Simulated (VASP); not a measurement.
# MoSeS in VASP: single point with r2SCAN+rVV10

Aim: the single point of MoSeS with r2SCAN+rVV10.

Everything below comes from runs of VASP 6.6.1. Logs are shortened: lines on timing, memory, paths and dates and some standing lists are left out, and cuts for length are marked.

### Step 1. The cell of the first run

The cell holds a slab with vacuum, 3 atoms: a = 3.235 Å, b = 3.235 Å, c = 24.600 Å, α = 90.00°, β = 90.00°, γ = 120.00°.

### Step 2. Single point, r2SCAN+rVV10

Contents of POSCAR:

```
MoSeS
1.0
    3.2348855361      0.0000000000      0.0000000000
   -1.6174427680      2.8014930526      0.0000000000
    0.0000000000      0.0000000000     24.6000000000
S Mo Se
1 1 1
Direct
    0.6666666667      0.3333333333      0.3048119498
    0.3333333333      0.6666666667      0.3667363466
    0.6666666667      0.3333333333      0.4354900896
```

Contents of INCAR.step1:

```
SYSTEM = MoSeS
PREC     = Accurate       ! precision mode
ENCUT    = 440            ! plane-wave cutoff, eV
ISMEAR   = 0              ! smearing method
SIGMA    = 0.04           ! smearing width, eV
LREAL    = .False.        ! projectors in reciprocal space
LASPH    = .True.         ! aspherical terms in the spheres
NELM     = 120            ! most SCF steps
LDIPOL   = .True.       
IDIPOL   = 3            
DIPOL    = 0.5 0.5 0.369
NBANDS   = 20             ! bands
GGA      = PE             ! functional
ALGO     = Normal         ! electronic algorithm
EDIFF    = 1E-5           ! SCF threshold, eV
LWAVE    = .True.         ! write WAVECAR
LCHARG   = .False.        ! write CHGCAR
GGA_COMPAT= .False.      
NELMDL   = -8
```

Contents of INCAR.step2:

```
SYSTEM = MoSeS
PREC     = Accurate       ! precision mode
ENCUT    = 440            ! plane-wave cutoff, eV
EDIFF    = 1E-6           ! SCF threshold, eV
ISMEAR   = 0              ! smearing method
SIGMA    = 0.04           ! smearing width, eV
LREAL    = .False.        ! projectors in reciprocal space
LASPH    = .True.         ! aspherical terms in the spheres
NELM     = 120            ! most SCF steps
ALGO     = Normal         ! electronic algorithm
ISIF     = 2              ! what is computed and relaxed
LWAVE    = .False.        ! write WAVECAR
LCHARG   = .True.         ! write CHGCAR
LDIPOL   = .True.       
IDIPOL   = 3            
DIPOL    = 0.5 0.5 0.369
METAGGA  = R2SCAN         ! meta-GGA
LMIXTAU  = .True.       
LUSE_VDW = .True.       
IVDW_NL  = 2            
BPARAM   = 11.95        
CPARAM   = 0.0093       
LELF     = .True.         ! ELF
LVHAR    = .True.       
LVACPOTAV= .True.       
NBANDS   = 20             ! bands
ISTART   = 1            
GGA_COMPAT= .False.
```

Contents of KPOINTS:

```
Automatic mesh
0
Gamma
  12 12 1
  0 0 0
```

Potentials or basis: VASP PAW PBE potentials, release 64 (S, Mo_sv, Se).

Command:

```console
$ cat potpaw_PBE.64/S/POTCAR potpaw_PBE.64/Mo_sv/POTCAR potpaw_PBE.64/Se/POTCAR > POTCAR
$ cp INCAR.step1 INCAR
$ mpirun -np 1 vasp_std > vasp.out
$ cp INCAR.step2 INCAR
$ mpirun -np 1 vasp_std > vasp.out
```

OUTCAR:

```text
SYSTEM = MoSeS
   PREC = Accurate
   ENCUT = 440
   EDIFF = 1E-6
   ISMEAR = 0
   LREAL = .False.
   LASPH = .True.
   NELM = 120
   ISIF = 2
   METAGGA = R2SCAN
   IVDW_NL = 2
   BPARAM = 11.95
   ISTART = 1

 ion  position               nearest neighbor table
   1  0.667  0.333  0.305-   2 2.41   2 2.41   2 2.41
   2  0.333  0.667  0.367-   1 2.41   1 2.41   1 2.41   3 2.52   3 2.52   3 2.52
   3  0.667  0.333  0.435-   2 2.52   2 2.52   2 2.52

  LATTYP: Found a hexagonal cell.
 ALAT       =     3.2348855361
 C/A-ratio  =     7.6045967394

  Lattice vectors:

 A1 = (   3.2348855361,   0.0000000000,   0.0000000000)
 A2 = (  -1.6174427680,   2.8014930526,   0.0000000000)
 A3 = (   0.0000000000,   0.0000000000,  24.6000000000)

Analysis of symmetry for initial positions (statically):
=====================================================================
 Subroutine PRICEL returns:
 Original cell was already a primitive cell.

 Routine SETGRP: Setting up the symmetry group for a
 hexagonal supercell.

 Subroutine GETGRP returns: Found  6 space group operations
 (whereof  6 operations were pure point group operations)
 out of a pool of 24 trial point group operations.

The static configuration has the point symmetry C_3v.

Analysis of symmetry for dynamics (positions and initial velocities):
=====================================================================
 Subroutine PRICEL returns:
 Original cell was already a primitive cell.

 Routine SETGRP: Setting up the symmetry group for a
 hexagonal supercell.

 Subroutine GETGRP returns: Found  6 space group operations
 (whereof  6 operations were pure point group operations)
 out of a pool of 24 trial point group operations.

The dynamic configuration has the point symmetry C_3v.

 Subroutine INISYM returns: Found  6 space group operations
 (whereof  6 operations are pure point group operations),
 and found     1 'primitive' translations

----------------------------------------------------------------------------------------

                                     Primitive cell

  volume of cell :     222.9377

  direct lattice vectors                    reciprocal lattice vectors
     3.234885536  0.000000000  0.000000000     0.309129949  0.178476259  0.000000000
    -1.617442768  2.801493053  0.000000000     0.000000000  0.356952518  0.000000000
     0.000000000  0.000000000 24.600000000     0.000000000  0.000000000  0.040650407

  length of vectors
     3.234885536  3.234885536 24.600000000     0.356952518  0.356952518  0.040650407

  position of ions in fractional coordinates (direct lattice)
     0.666666667  0.333333333  0.304811950
     0.333333333  0.666666667  0.366736347
     0.666666667  0.333333333  0.435490090

  ion indices of the primitive-cell ions
   primitive index   ion index
                 1           1
                 2           2
                 3           3

----------------------------------------------------------------------------------------

 KPOINTS: Automatic mesh

Automatic generation of k-mesh.
 Grid dimensions read from file:
 generate k-points for:   12   12    1

 Generating k-lattice:

  Cartesian coordinates                     Fractional coordinates (reciprocal lattice)
     0.025760829  0.014873022  0.000000000     0.083333333  0.000000000  0.000000000
     0.000000000  0.029746043  0.000000000     0.000000000  0.083333333  0.000000000
     0.000000000  0.000000000  0.040650407     0.000000000  0.000000000  1.000000000

  Length of vectors
     0.029746043  0.029746043  0.040650407

  Shift w.r.t. Gamma in fractional coordinates (k-lattice)
     0.000000000  0.000000000  0.000000000

 Subroutine IBZKPT returns following result:
 ===========================================

 Found     19 irreducible k-points:

 Following reciprocal coordinates:
            Coordinates               Weight
  0.000000  0.000000  0.000000      1.000000
  0.083333  0.000000  0.000000      6.000000
  0.166667  0.000000  0.000000      6.000000
  0.250000 -0.000000  0.000000      6.000000
  0.333333  0.000000  0.000000      6.000000
  0.416667 -0.000000  0.000000      6.000000
[... 11 lines left out ...]
  0.333333  0.250000  0.000000     12.000000
  0.333333  0.333333  0.000000      2.000000
   k-points           NKPTS =     19   k-points in BZ     NKDIM =     19   number of bands    NBANDS=     20
   number of dos      NEDOS =    301   number of ions     NIONS =      3
   total plane-waves  NPLWV =  96768
   dimension x,y,z NGX =    24 NGY =   24 NGZ =  168
   dimension x,y,z NGXF=    48 NGYF=   48 NGZF=  336
   ions per type =               1   1   1
   NGX,Y,Z   is equivalent  to a cutoff of  12.33, 12.33, 11.35 a.u.
   NGXF,Y,Z  is equivalent  to a cutoff of  24.67, 24.67, 22.71 a.u.
 SYSTEM =  MoSeS
   PREC   = accura    normal or accurate (medium, high low for compatibility)
   ISTART =      1    job   : 0-new  1-cont  2-samecut
   ICHARG =      0    charge: 1-file 2-atom 10-const
   ISPIN  =      1    spin polarized calculation?
   LNONCOLLINEAR =      F non collinear calculations
   LSORBIT =      F    spin-orbit coupling
   LASPH  =      T    aspherical Exc in radial PAW
   ENCUT  =  440.0 eV  32.34 Ry    5.69 a.u.   5.53  5.53 42.07*2*pi/ulx,y,z
   NELM   =    120;   NELMIN=  2; NELMDL=  0     # of ELM steps
   EDIFF  = 0.1E-05   stopping-criterion for ELM
   LREAL  =      F    real-space projection
   EDIFFG = 0.1E-04   stopping-criterion for IOM
   NSW    =      0    number of steps for IOM
   IBRION =     -1    ionic relax: 0-MD 1-quasi-New 2-CG
   NFREE  =      0    steps in history (QN), initial steepest desc. (CG)
   ISIF   =      2    stress and relaxation
   ISYM   =      2    0-nonsym 1-usesym 2-fastsym
   POTIM  = 0.5000    time-step for ionic-motion
   TEBEG  =    0.0;   TEEND  =   0.0 temperature during run
   PSTRESS=    0.0 pullay stress
   NELECT =      26.0000    total number of electrons
   NUPDOWN=      -1.0000    fix difference up-down
   EMIN   =  10.00;   EMAX   =-10.00  energy-range for DOS
   EFERMI =   0.00;   METHOD = LEGACY
   ISMEAR =     0;   SIGMA  =   0.04  broadening in eV -4-tet -1-fermi 0-gaus
   EFERMI_NEDOS =   21; number of points for ismear=-14 and -15
   IALGO  =     38    algorithm
   IMIX   =      4    mixing-type and parameters
     AMIX     =   0.40;   BMIX     =  1.00
     AMIX_MAG =   1.60;   BMIX_MAG =  1.00
  volume/ion in A,a.u.               =      74.31       501.49
  Fermi-wavevector in a.u.,A,eV,Ry     =   0.799843  1.511484  8.704311  0.639749
  Thomas-Fermi vector in A             =   1.907025
   LORBIT       =      0    0 simple, 1 ext, 2 COOP (PROOUT), +10 PAW based schemes
   METAGGA = R2SCAN    functional components
   LHFCALC =     F    Hartree Fock is set to
   AEXX    =    0.0000 exact exchange contribution
   IVDW_NL    =     2    kernel type
   BPARAM     =11.9500
   IVDW    =     0    specifies the selected vdW correction
   LEPSILON=     F    determine dielectric tensor
   LRPA    =     F    only Hartree local field effects (RPA)
 non-spin polarized calculation
 Gauss-broadening in eV      SIGMA  =   0.04
  energy-cutoff  :      440.00
  volume of cell :      222.94
 maximum number of plane-waves:      4777
 NGX is ok and might be reduce to    24
   NGX = 11   NGY = 11   NGZ = 85

 number of electron      26.0000001 magnetization

 dipolmoment           0.000000      0.000000     -0.035775 electrons x Angstroem

 Free energy of the ion-electron system (eV)
  ---------------------------------------------------
  ext. energy  EPLUGINS =         0.00000000
  ---------------------------------------------------
  free energy    TOTEN  =       -50.25221971 eV

  energy without entropy =      -50.25221971  energy(sigma->0) =      -50.25221971

 E-fermi :  -2.4402     XC(G=0):  -3.2168

 val. band max:       -2.7780478014   @ k =   0.0000   0.0000   0.0000
 cond. band min:      -1.0868183526   @ k =   0.3333   0.3333   0.0000
 fundamental gap:      1.6912294488
 Fermi energy:        -2.4401982070

 k-point     1 :       0.0000    0.0000    0.0000
  band No.  band energies     occupation
      1     -65.5295      2.00000
      2     -38.9589      2.00000
      3     -38.7559      2.00000
      4     -38.7559      2.00000
      5     -17.6768      2.00000
      6     -16.3089      2.00000
[... 12 lines left out ...]
     19       3.2697      0.00000
     20       3.3593      0.00000

 k-point     2 :       0.0833    0.0000    0.0000
  band No.  band energies     occupation
      1     -65.5272      2.00000
      2     -38.9540      2.00000
      3     -38.7793      2.00000
      4     -38.7612      2.00000
      5     -17.5723      2.00000
      6     -16.2601      2.00000
[... 12 lines left out ...]
     19       3.4207      0.00000
     20       3.5213      0.00000

 k-point     3 :       0.1667    0.0000    0.0000
  band No.  band energies     occupation
      1     -65.5211      2.00000
      2     -38.9408      2.00000
      3     -38.8426      2.00000
      4     -38.7757      2.00000
      5     -17.2738      2.00000
      6     -16.1217      2.00000
[... 12 lines left out ...]
     19       3.8241      0.00000
     20       3.9233      0.00000

 k-point     4 :       0.2500   -0.0000    0.0000
  band No.  band energies     occupation
      1     -65.5126      2.00000
      2     -38.9283      2.00000
      3     -38.9227      2.00000
      4     -38.7953      2.00000
      5     -16.8277      2.00000
      6     -15.9190      2.00000
[... 12 lines left out ...]
     19       4.4712      0.00000
     20       4.5087      0.00000

 k-point     5 :       0.3333    0.0000    0.0000
  band No.  band energies     occupation
      1     -65.5041      2.00000
      2     -39.0125      2.00000
      3     -38.9047      2.00000
      4     -38.8149      2.00000
      5     -16.3207      2.00000
      6     -15.6967      2.00000
[... 12 lines left out ...]
     19       5.1575      0.00000
     20       5.3044      0.00000
[... 238 lines left out ...]
      6     -15.3716      2.00000
[... 12 lines left out ...]
     19       6.3862      0.00000
     20       6.8301      0.00000

 k-point    17 :       0.2500    0.2500    0.0000
  band No.  band energies     occupation
      1     -65.4956      2.00000
      2     -39.0333      2.00000
      3     -38.8990      2.00000
      4     -38.8867      2.00000
      5     -15.7535      2.00000
      6     -15.4340      2.00000
[... 12 lines left out ...]
     19       5.7527      0.00000
     20       6.2010      0.00000

 k-point    18 :       0.3333    0.2500    0.0000
  band No.  band energies     occupation
      1     -65.4925      2.00000
      2     -39.0377      2.00000
      3     -38.9328      2.00000
      4     -38.8800      2.00000
      5     -15.5213      2.00000
      6     -15.3262      2.00000
[... 12 lines left out ...]
     19       5.6023      0.00000
     20       6.8200      0.00000

 k-point    19 :       0.3333    0.3333    0.0000
  band No.  band energies     occupation
      1     -65.4914      2.00000
      2     -39.0127      2.00000
      3     -38.9720      2.00000
      4     -38.8776      2.00000
      5     -15.4381      2.00000
      6     -15.2823      2.00000
[... 12 lines left out ...]
     19       4.9258      0.00000
     20       7.2274      0.00000

------------------------ aborting loop because EDIFF is reached ----------------------------------------

  FORCE on cell =-STRESS in cart. coord.  units (eV):
  Direction    XX          YY          ZZ          XY          YZ          ZX
  --------------------------------------------------------------------------------------
  -------------------------------------------------------------------------------------
  Total        0.1470653      0.1470653      0.0744188      0.0000000      0.0000000      0.0000000
  in kB        1.0569077      1.0569077      0.5348226      0.0000000      0.0000000      0.0000000
  external PRESSURE =       0.8828793 kB  Pullay stress =       0.0000000 kB

 VOLUME and BASIS-vectors are now :
 -----------------------------------------------------------------------------
  energy-cutoff  :      440.00
  volume of cell :      222.94
      direct lattice vectors                 reciprocal lattice vectors
     3.234885536  0.000000000  0.000000000     0.309129949  0.178476259  0.000000000
    -1.617442768  2.801493053  0.000000000     0.000000000  0.356952518  0.000000000
     0.000000000  0.000000000 24.600000000     0.000000000  0.000000000  0.040650407

 POSITION                                       TOTAL-FORCE (eV/Angst)
 -----------------------------------------------------------------------------------
      1.61744      0.93383      7.49837        -0.000000     -0.000000     -0.019809
     -0.00000      1.86766      9.02171         0.000000      0.000000     -0.036724
      1.61744      0.93383     10.71306        -0.000000      0.000000      0.056533
 -----------------------------------------------------------------------------------
    total drift:                                0.000001      0.000000      0.001002

  FREE ENERGIE OF THE ION-ELECTRON SYSTEM (eV)
  ---------------------------------------------------
  free  energy   TOTEN  =       -50.2522197131 eV

  energy  without entropy=      -50.2522197131  energy(sigma->0) =      -50.25221971

 vacuum level on the upper side and lower side of the slab         2.741         3.456
```

It took 8.7 min on 1 thread of Intel Xeon 8481C, shared host; peak memory 0.71 GiB.

What came out:

```
Free energy            : -50.2522 eV
Largest force          : 0.057 eV/Å
Band gap on the k mesh : 1.69 eV (least direct gap 1.71 eV)
```

Forces in eV/Å, atoms in the order of the input:
```
S    0.000  0.000 -0.020
Mo   0.000  0.000 -0.037
Se   0.000  0.000  0.057
```

Levels at points of the mesh, in eV from the valence-band top:
| k point | band 10 | band 11 | band 12 | band 13 | band 14 | band 15 | band 16 | band 17 |
| --- | --- | --- | --- | --- | --- | --- | --- | --- |
| (0.00, 0.00, 0.00) | -2.02 | -1.31 | -1.31 | 0.00 | 3.02 | 3.02 | 3.35 | 3.35 |
| (0.50, 0.00, 0.00) | -3.18 | -2.01 | -0.86 | -0.65 | 2.25 | 2.70 | 4.03 | 4.47 |

Caveat: the PAW data sets were made with another functional, which shifts forces and pressure a little.
